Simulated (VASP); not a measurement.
# Ru in VASP: single point with r2SCAN+rVV10

Aim: the single point of Ru with r2SCAN+rVV10.

All numbers are computed with VASP 6.6.1; they aren't measurements. Logs are shortened: lines on timing, memory, paths and dates and some standing lists are left out, and cuts for length are marked.

## 1. The cell of the first run

The cell holds a slab with vacuum, 4 atoms: a = 2.696 Å, b = 2.696 Å, c = 27.884 Å, α = 90.00°, β = 90.00°, γ = 120.00°.

## 2. Single point, r2SCAN+rVV10

File POSCAR:

```
Ru
1.0
    2.6958972193      0.0000000000      0.0000000000
   -1.3479486097      2.3347154779      0.0000000000
    0.0000000000      0.0000000000     27.8835021447
Ru
4
Direct
    0.3333333333      0.6666666667      0.2151810045
    0.6666666667      0.3333333333      0.2893037545
    0.3333333333      0.6666666667      0.3652682173
    0.6666666667      0.3333333333      0.4404624091
```

File INCAR.step1:

```
  ALGO = Normal
  DIPOL = 0.5 0.5 0.328
  EDIFF = 1E-5
  ENCUT = 440
  GGA = PE
  GGA_COMPAT = F
  IDIPOL = 3
  ISMEAR = 1
  LASPH = T
  LCHARG = F
  LDIPOL = T
  LREAL = F
  LWAVE = T
  NBANDS = 36
  NELM = 120
  NELMDL = -8
  PREC = Accurate
  SIGMA = 0.1
```

File INCAR.step2:

```
  ALGO = Normal
  BPARAM = 11.95
  CPARAM = 0.0093
  DIPOL = 0.5 0.5 0.328
  EDIFF = 1E-6
  ENCUT = 440
  GGA_COMPAT = F
  IDIPOL = 3
  ISIF = 2
  ISMEAR = 1
  ISTART = 1
  IVDW_NL = 2
  LASPH = T
  LCHARG = F
  LDIPOL = T
  LMIXTAU = T
  LREAL = F
  LUSE_VDW = T
  LWAVE = F
  METAGGA = R2SCAN
  NBANDS = 36
  NELM = 120
  PREC = Accurate
  SIGMA = 0.1
```

File KPOINTS:

```
k-points
0
Gamma
  18 18 1
```

Potentials or basis: VASP PAW PBE potentials, release 64 (Ru_pv).

The run is started by

```bash
$ cat potpaw_PBE.64/Ru_pv/POTCAR > POTCAR
$ cp INCAR.step1 INCAR
$ mpirun -np 1 vasp_std > vasp.out
$ cp INCAR.step2 INCAR
$ mpirun -np 1 vasp_std > vasp.out
```

OUTCAR:

```text
BPARAM = 11.95
   EDIFF = 1E-6
   ENCUT = 440
   ISIF = 2
   ISMEAR = 1
   ISTART = 1
   IVDW_NL = 2
   LASPH = T
   LREAL = F
   METAGGA = R2SCAN
   NELM = 120
   PREC = Accurate

 ion  position               nearest neighbor table
   1  0.333  0.667  0.215-   2 2.59   2 2.59   2 2.59
   2  0.667  0.333  0.289-   1 2.59   1 2.59   1 2.59   3 2.63   3 2.63   3 2.63
   3  0.333  0.667  0.365-   4 2.61   4 2.61   4 2.61   2 2.63   2 2.63   2 2.63
   4  0.667  0.333  0.440-   3 2.61   3 2.61   3 2.61

  LATTYP: Found a hexagonal cell.
 ALAT       =     2.6958972193
 C/A-ratio  =    10.3429396140

  Lattice vectors:

 A1 = (   2.6958972193,   0.0000000000,   0.0000000000)
 A2 = (  -1.3479486097,   2.3347154779,   0.0000000000)
 A3 = (   0.0000000000,   0.0000000000,  27.8835021447)

Analysis of symmetry for initial positions (statically):
=====================================================================
 Subroutine PRICEL returns:
 Original cell was already a primitive cell.

 Routine SETGRP: Setting up the symmetry group for a
 hexagonal supercell.

 Subroutine GETGRP returns: Found  6 space group operations
 (whereof  6 operations were pure point group operations)
 out of a pool of 24 trial point group operations.

The static configuration has the point symmetry C_3v.

Analysis of symmetry for dynamics (positions and initial velocities):
=====================================================================
 Subroutine PRICEL returns:
 Original cell was already a primitive cell.

 Routine SETGRP: Setting up the symmetry group for a
 hexagonal supercell.

 Subroutine GETGRP returns: Found  6 space group operations
 (whereof  6 operations were pure point group operations)
 out of a pool of 24 trial point group operations.

The dynamic configuration has the point symmetry C_3v.

 Subroutine INISYM returns: Found  6 space group operations
 (whereof  6 operations are pure point group operations),
 and found     1 'primitive' translations

----------------------------------------------------------------------------------------

                                     Primitive cell

  volume of cell :     175.5030

  direct lattice vectors                    reciprocal lattice vectors
     2.695897219  0.000000000  0.000000000     0.370934023  0.214158858  0.000000000
    -1.347948610  2.334715478  0.000000000     0.000000000  0.428317716  0.000000000
     0.000000000  0.000000000 27.883502145     0.000000000  0.000000000  0.035863501

  length of vectors
     2.695897219  2.695897219 27.883502145     0.428317716  0.428317716  0.035863501

  position of ions in fractional coordinates (direct lattice)
     0.333333333  0.666666667  0.215181005
     0.666666667  0.333333333  0.289303754
     0.333333333  0.666666667  0.365268217
     0.666666667  0.333333333  0.440462409

  ion indices of the primitive-cell ions
   primitive index   ion index
                 1           1
                 2           2
                 3           3
                 4           4

----------------------------------------------------------------------------------------

 KPOINTS: k-points

Automatic generation of k-mesh.
 Grid dimensions read from file:
 generate k-points for:   18   18    1

 Generating k-lattice:

  Cartesian coordinates                     Fractional coordinates (reciprocal lattice)
     0.020607446  0.011897714  0.000000000     0.055555556  0.000000000  0.000000000
     0.000000000  0.023795429  0.000000000     0.000000000  0.055555556  0.000000000
     0.000000000  0.000000000  0.035863501     0.000000000  0.000000000  1.000000000

  Length of vectors
     0.023795429  0.023795429  0.035863501

  Shift w.r.t. Gamma in fractional coordinates (k-lattice)
     0.000000000  0.000000000  0.000000000

 Subroutine IBZKPT returns following result:
 ===========================================

 Found     37 irreducible k-points:

 Following reciprocal coordinates:
            Coordinates               Weight
  0.000000  0.000000  0.000000      1.000000
  0.055556 -0.000000  0.000000      6.000000
  0.111111 -0.000000  0.000000      6.000000
  0.166667 -0.000000  0.000000      6.000000
  0.222222 -0.000000  0.000000      6.000000
  0.277778 -0.000000  0.000000      6.000000
[... 16 lines left out ...]
  0.333333  0.111111  0.000000     12.000000
  0.388889  0.111111  0.000000     12.000000
 [... further k-points ...]
   k-points           NKPTS =     37   k-points in BZ     NKDIM =     37   number of bands    NBANDS=     36
   number of dos      NEDOS =    301   number of ions     NIONS =      4
   total plane-waves  NPLWV =  62208
   dimension x,y,z NGX =    18 NGY =   18 NGZ =  192
   dimension x,y,z NGXF=    36 NGYF=   36 NGZF=  384
   ions per type =               4
   NGX,Y,Z   is equivalent  to a cutoff of  11.10, 11.10, 11.45 a.u.
   NGXF,Y,Z  is equivalent  to a cutoff of  22.20, 22.20, 22.89 a.u.
 SYSTEM =  unknown system
   PREC   = accura    normal or accurate (medium, high low for compatibility)
   ISTART =      1    job   : 0-new  1-cont  2-samecut
   ICHARG =      0    charge: 1-file 2-atom 10-const
   ISPIN  =      1    spin polarized calculation?
   LNONCOLLINEAR =      F non collinear calculations
   LSORBIT =      F    spin-orbit coupling
   LASPH  =      T    aspherical Exc in radial PAW
   ENCUT  =  440.0 eV  32.34 Ry    5.69 a.u.   4.61  4.61 47.69*2*pi/ulx,y,z
   NELM   =    120;   NELMIN=  2; NELMDL=  0     # of ELM steps
   EDIFF  = 0.1E-05   stopping-criterion for ELM
   LREAL  =      F    real-space projection
   EDIFFG = 0.1E-04   stopping-criterion for IOM
   NSW    =      0    number of steps for IOM
   IBRION =     -1    ionic relax: 0-MD 1-quasi-New 2-CG
   NFREE  =      0    steps in history (QN), initial steepest desc. (CG)
   ISIF   =      2    stress and relaxation
   ISYM   =      2    0-nonsym 1-usesym 2-fastsym
   POTIM  = 0.5000    time-step for ionic-motion
   TEBEG  =    0.0;   TEEND  =   0.0 temperature during run
   PSTRESS=    0.0 pullay stress
   NELECT =      56.0000    total number of electrons
   NUPDOWN=      -1.0000    fix difference up-down
   EMIN   =  10.00;   EMAX   =-10.00  energy-range for DOS
   EFERMI =   0.00;   METHOD = LEGACY
   ISMEAR =     1;   SIGMA  =   0.10  broadening in eV -4-tet -1-fermi 0-gaus
   EFERMI_NEDOS =   21; number of points for ismear=-14 and -15
   IALGO  =     38    algorithm
   IMIX   =      4    mixing-type and parameters
     AMIX     =   0.40;   BMIX     =  1.00
     AMIX_MAG =   1.60;   BMIX_MAG =  1.00
  volume/ion in A,a.u.               =      43.88       296.09
  Fermi-wavevector in a.u.,A,eV,Ry     =   1.118689  2.114015 17.027211  1.251465
  Thomas-Fermi vector in A             =   2.255322
   LORBIT       =      0    0 simple, 1 ext, 2 COOP (PROOUT), +10 PAW based schemes
   METAGGA = R2SCAN    functional components
   LHFCALC =     F    Hartree Fock is set to
   AEXX    =    0.0000 exact exchange contribution
   IVDW_NL    =     2    kernel type
   BPARAM     =11.9500
   IVDW    =     0    specifies the selected vdW correction
   LEPSILON=     F    determine dielectric tensor
   LRPA    =     F    only Hartree local field effects (RPA)
 non-spin polarized calculation
 Methfessel and Paxton  Order N= 1 SIGMA  =   0.10
  energy-cutoff  :      440.00
  volume of cell :      175.50
 maximum number of plane-waves:      3722
   NGX =  9   NGY =  9   NGZ = 95

 dipolmoment           0.000000      0.000000     -0.000908 electrons x Angstroem

 number of electron      55.9999997 magnetization

 dipolmoment           0.000000      0.000000      0.000749 electrons x Angstroem

 Free energy of the ion-electron system (eV)
  ---------------------------------------------------
  ext. energy  EPLUGINS =         0.00000000
  ---------------------------------------------------
  free energy    TOTEN  =       -98.20529736 eV

  energy without entropy =      -98.20951149  energy(sigma->0) =      -98.20670207

 E-fermi :   0.4276     XC(G=0):  -5.4175

 val. band max:        0.4099420183   @ k =   0.1667  -0.0000   0.0000
 cond. band min:       0.4503545815   @ k =   0.4444   0.1111   0.0000
 fundamental gap:      0.0404125633
 Fermi energy:         0.4276437127

 k-point     1 :       0.0000    0.0000    0.0000
  band No.  band energies     occupation
      1     -44.7204      2.00000
      2     -44.2201      2.00000
      3     -43.7990      2.00000
      4     -43.7990      2.00000
      5     -43.6953      2.00000
      6     -43.6953      2.00000
[... 28 lines left out ...]
     35       1.6611     -0.00000
     36       1.6833     -0.00000

 k-point     2 :       0.0556   -0.0000    0.0000
  band No.  band energies     occupation
      1     -44.7112      2.00000
      2     -44.2215      2.00000
      3     -43.8198      2.00000
      4     -43.8067      2.00000
      5     -43.7431      2.00000
      6     -43.7005      2.00000
[... 28 lines left out ...]
     35       1.7176     -0.00000
     36       1.8577     -0.00000

 k-point     3 :       0.1111   -0.0000    0.0000
  band No.  band energies     occupation
      1     -44.6848      2.00000
      2     -44.2296      2.00000
      3     -43.8784      2.00000
      4     -43.8345      2.00000
      5     -43.8284      2.00000
      6     -43.7155      2.00000
[... 28 lines left out ...]
     35       1.8038     -0.00000
     36       2.5528      0.00000
[... 742 lines left out ...]
 k-point    23 :       0.3333    0.1111    0.0000
  band No.  band energies     occupation
      1     -44.6193      2.00000
      2     -44.5785      2.00000
      3     -44.3217      2.00000
      4     -44.1792      2.00000
      5     -44.0594      2.00000
      6     -43.9468      2.00000
[... 28 lines left out ...]
     35       4.5601      0.00000
     36       6.7046      0.00000

 k-point    24 :       0.3889    0.1111    0.0000
  band No.  band energies     occupation
      1     -44.6765      2.00000
      2     -44.6185      2.00000
      3     -44.3092      2.00000
      4     -44.2339      2.00000
      5     -44.0813      2.00000
      6     -43.9802      2.00000
[... 28 lines left out ...]
     35       5.4841      0.00000
     36       7.0681      0.00000

 [... further k-points ...]

------------------------ aborting loop because EDIFF is reached ----------------------------------------

 vacuum level on the upper side and lower side of the slab       (xc-potential included)         0.028         0.011

  FORCE on cell =-STRESS in cart. coord.  units (eV):
  Direction    XX          YY          ZZ          XY          YZ          ZX
  --------------------------------------------------------------------------------------
  -------------------------------------------------------------------------------------
  Total       -2.9552081     -2.9552081     -0.1903510      0.0000000      0.0000000      0.0000000
  in kB      -26.9782661    -26.9782661     -1.7377251      0.0000000      0.0000000      0.0000000
  external PRESSURE =     -18.5647524 kB  Pullay stress =       0.0000000 kB

 VOLUME and BASIS-vectors are now :
 -----------------------------------------------------------------------------
  energy-cutoff  :      440.00
  volume of cell :      175.50
      direct lattice vectors                 reciprocal lattice vectors
     2.695897219  0.000000000  0.000000000     0.370934023  0.214158858  0.000000000
    -1.347948610  2.334715478  0.000000000     0.000000000  0.428317716  0.000000000
     0.000000000  0.000000000 27.883502145     0.000000000  0.000000000  0.035863501

 POSITION                                       TOTAL-FORCE (eV/Angst)
 -----------------------------------------------------------------------------------
     -0.00000      1.55648      6.00000         0.000000     -0.000000     -0.042230
      1.34795      0.77824      8.06680        -0.000000     -0.000000     -0.127761
     -0.00000      1.55648     10.18496        -0.000000      0.000000      0.420548
      1.34795      0.77824     12.28163         0.000000      0.000000     -0.250557
 -----------------------------------------------------------------------------------
    total drift:                                0.000000     -0.000000      0.000137

  FREE ENERGIE OF THE ION-ELECTRON SYSTEM (eV)
  ---------------------------------------------------
  free  energy   TOTEN  =       -98.2052973577 eV

  energy  without entropy=      -98.2095114925  energy(sigma->0) =      -98.20670207

 vacuum level on the upper side and lower side of the slab         5.628         5.610
```

It took 40 min on 1 thread of Oxide Virtual Turin-like, shared host; peak memory 0.51 GiB.

What came out:

```
Free energy            : -98.2053 eV
Largest force          : 0.421 eV/Å
Band gap on the k mesh : zero (bands 28 and 29 overlap by 2.56 eV)
```

Forces on the atoms (eV/Å):
```
Ru   0.000  0.000 -0.042
Ru   0.000  0.000 -0.128
Ru   0.000  0.000  0.421
Ru   0.000  0.000 -0.251
```

Caveat: the PAW data sets were made with another functional, which shifts forces and pressure a little.

The gap in the log of VASP goes by the Fermi energy; the results here count the filled bands.